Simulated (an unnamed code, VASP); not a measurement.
## Zn: VASP beside the unnamed code

Contents of POSCAR:

```
Zn
1.0
    2.6867755607      0.0000000000      0.0000000000
   -1.3433877803      2.3268158898      0.0000000000
    0.0000000000      0.0000000000      4.9646385550
Zn
2
Direct
    0.3333333333      0.6666666667      0.2500000000
    0.6666666667      0.3333333333      0.7500000000
```

Contents of INCAR.step1:

```
PREC     = Accurate       # precision mode
ENCUT    = 520            # plane-wave cutoff, eV
ISMEAR   = -1             # smearing method
SIGMA    = 0.1            # smearing width, eV
LREAL    = False          # projectors in reciprocal space
LASPH    = True           # aspherical terms in the spheres
NELM     = 100            # most SCF steps
NBANDS   = 19             # bands
GGA      = PE             # functional
ALGO     = Normal         # electronic algorithm
EDIFF    = 1E-4           # SCF threshold, eV
LWAVE    = True           # write WAVECAR
LCHARG   = False          # write CHGCAR
```

File INCAR.step2:

```
PREC     = Accurate       # precision mode
ENCUT    = 520            # plane-wave cutoff, eV
EDIFF    = 1E-6           # SCF threshold, eV
ISMEAR   = -1             # smearing method
SIGMA    = 0.1            # smearing width, eV
LREAL    = False          # projectors in reciprocal space
LASPH    = True           # aspherical terms in the spheres
NELM     = 100            # most SCF steps
ALGO     = Normal         # electronic algorithm
ISIF     = 2              # what is computed and relaxed
LWAVE    = False          # write WAVECAR
LCHARG   = False          # write CHGCAR
METAGGA  = R2SCAN         # meta-GGA
LMIXTAU  = True         
NBANDS   = 19             # bands
ISTART   = 1
```

The input KPOINTS:

```
regular mesh
0
Gamma
  23 23 11
```

Input for the unnamed code:

```yaml
crystal:
  lattice:
    - [2.6867755607, 0.0, 0.0]
    - [-1.3433877803, 2.3268158898, 0.0]
    - [0.0, 0.0, 4.964638555]
  atoms:
    - { symbol: Zn, position: [0.3333333333, 0.6666666667, 0.25] }
    - { symbol: Zn, position: [0.6666666667, 0.3333333333, 0.75] }
hamiltonian:
  xc: r2scan
  pseudopotentials:
    kind: paw
    paw:
      Zn: "pseudopotentials/Zn.paw"
basis:
  ecutwfc: 500
  fft_grid_basis: typed
kpoints:
  mp_grid: { grid: [23, 23, 11], shift: [0, 0, 0] }
magnetization:
  spin_polarized: false
scf:
  occupations: { method: fermi_dirac, width: 0.1 }
output:
  stress: true
```

Alike in both runs: task single point; functional r2SCAN; k mesh 23 × 23 × 11; occupations fermi-dirac, width 0.1 eV; no spin polarisation.

```csv
,VASP,unnamed code
version,VASP 6.6.1,unnamed code
potentials or method,"VASP PAW PBE potentials, release 64 (Zn)","plane waves (500 eV) with PAW, scalar-relativistic"
plane-wave cutoff (eV),520,500
valence electrons in the cell,24,24
```

The unnamed code gave:

- pressure (GPa): -5.8
- traceless stress, the component that is largest in VASP (GPa): 1.81

Q: Which values does VASP return?

A: Pressure (GPa): -5.5; traceless stress, the component that is largest in VASP (GPa): 1.79.

VASP's potentials were made for PBE, not for r2SCAN. With one functional, cell and mesh, what is left measures potentials, basis and numerics.
